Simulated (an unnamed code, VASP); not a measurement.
**AlN in VASP and in the unnamed code**

File POSCAR:

```
AlN
1.0
    3.1130000000      0.0000000000      0.0000000000
   -1.5565000000      2.6959370800      0.0000000000
    0.0000000000      0.0000000000      4.9810000000
Al N
2 2
Direct
    0.3333333333      0.6666666667      0.0000000000
    0.6666666667      0.3333333333      0.5000000000
    0.3333333333      0.6666666667      0.3800000000
    0.6666666667      0.3333333333      0.8800000000
```

File INCAR.step1:

```
PREC = Accurate ; ENCUT = 520
EDIFF = 1E-5 ; ISMEAR = 0
SIGMA = 0.01 ; LREAL = F
LASPH = T ; NELM = 100
ALGO = Normal ; ISIF = 2
LWAVE = T ; LCHARG = F
NBANDS = 16 ; GGA = PE
```

The input INCAR.step2:

```
PREC = Accurate ; ENCUT = 520
EDIFF = 1E-7 ; ISMEAR = 0
SIGMA = 0.01 ; LREAL = F
LASPH = T ; NELM = 100
ALGO = Normal ; ISIF = 2
LWAVE = F ; LCHARG = F
METAGGA = R2SCAN ; LHFCALC = T
AEXX = 0.1 ; LMIXTAU = T
PRECFOCK = Normal ; NBANDS = 16
ISTART = 1
```

Contents of KPOINTS:

```
Automatic mesh
0
Gamma
  6 6 4
```

Input for the unnamed code:

```yaml
crystal:
  lattice:
    - [3.113, 0.0, 0.0]
    - [-1.5565, 2.69593708, 0.0]
    - [0.0, 0.0, 4.981]
  atoms:
    - { symbol: Al, position: [0.3333333333333333, 0.6666666666666666, 0.0] }
    - { symbol: Al, position: [0.6666666666666666, 0.3333333333333333, 0.5] }
    - { symbol: "N", position: [0.3333333333333333, 0.6666666666666666, 0.38] }
    - { symbol: "N", position: [0.6666666666666666, 0.3333333333333333, 0.88] }
kpoints:
  mp_grid:
    grid: [6, 6, 4]
    shift: [0.0, 0.0, 0.0]
hamiltonian:
  xc: r2scanh
scf:
  occupations:
    method: fixed
output:
  eigenvalues: true
```

Alike in both runs: task single point; functional r2SCANh; k mesh 6 × 6 × 4; no spin polarisation.

```csv
,VASP,unnamed code
version,VASP 6.6.1,unnamed code
potentials or method,"VASP PAW PBE potentials, release 64 (Al, N), cutoff 520 eV","plane waves, PAW"
occupations,"gaussian, width 0.01 eV",fixed
valence electrons in the cell,16,16
```

VASP gave:

```
gap on the k mesh at the Fermi level (eV) : 5.63
```

Q: What did the unnamed code give for the same quantities?

A: gap on the k mesh at the Fermi level (eV): 5.60.

VASP's potentials were made for PBE, not for r2SCANh.
